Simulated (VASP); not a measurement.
# SnSe2: single point with revPBE+D3(BJ)

System: SnSe2, a slab with vacuum.

```
Se Sn
1.0
     3.75054    0.00000    0.00000
    -1.87527    3.24806    0.00000
     0.00000    0.00000   24.00000
Se Sn
2 1
Direct
  0.33333 0.66667 0.32230
  0.66667 0.33333 0.45786
  0.00000 0.00000 0.38985
```

| Item | Value |
| --- | --- |
| Program | VASP 6.6.1 |
| Task | single point |
| Functional | revPBE |
| Dispersion | D3(BJ) |
| Potentials or basis | VASP PAW PBE potentials, release 64 (Se, Sn_d) |
| Cutoff | 400 eV |
| k mesh | 12 × 12 × 1 |
| Occupations | gaussian, width 0.04 eV |
| Spin | no spin polarisation |
| Dipole correction | yes |
| Further INCAR settings | ALGO = Normal; EDIFF = 1e-06; NBANDS = 20; NELMDL = -8 |

```
Largest force              : 0.099 eV/Å
Band gap on the k mesh     : 0.72 eV (least direct gap 1.15 eV)
Dispersion energy per atom : -0.517 eV
```

Forces in eV/Å, atoms in the order of the input:
```
Se   0.000  0.000 -0.047
Se   0.000  0.000 -0.052
Sn   0.000  0.000  0.099
```

Levels at points of the mesh, in eV from the valence-band top:
```csv
k point,band 9,band 10,band 11,band 12,band 13,band 14,band 15,band 16,band 17,band 18
"(0.00, 0.00, 0.00)",-1.52,-0.43,-0.43,-0.05,-0.05,1.77,3.32,4.74,4.74,5.27
"(0.50, 0.00, 0.00)",-4.68,-2.62,-2.24,-1.00,-0.43,0.72,4.06,5.08,5.41,5.69
```

Run time: 88 s on 1 thread of Intel(R) Xeon(R) Processor (Emerald Rapids), with other jobs on the host, peak memory 0.33 GiB.

Caveat: semilocal functionals underestimate gaps, and a narrow one can read as zero; the PAW data sets were made with another functional, which shifts forces and pressure a little; spin-orbit coupling is left out, which moves the levels of the heavy elements.
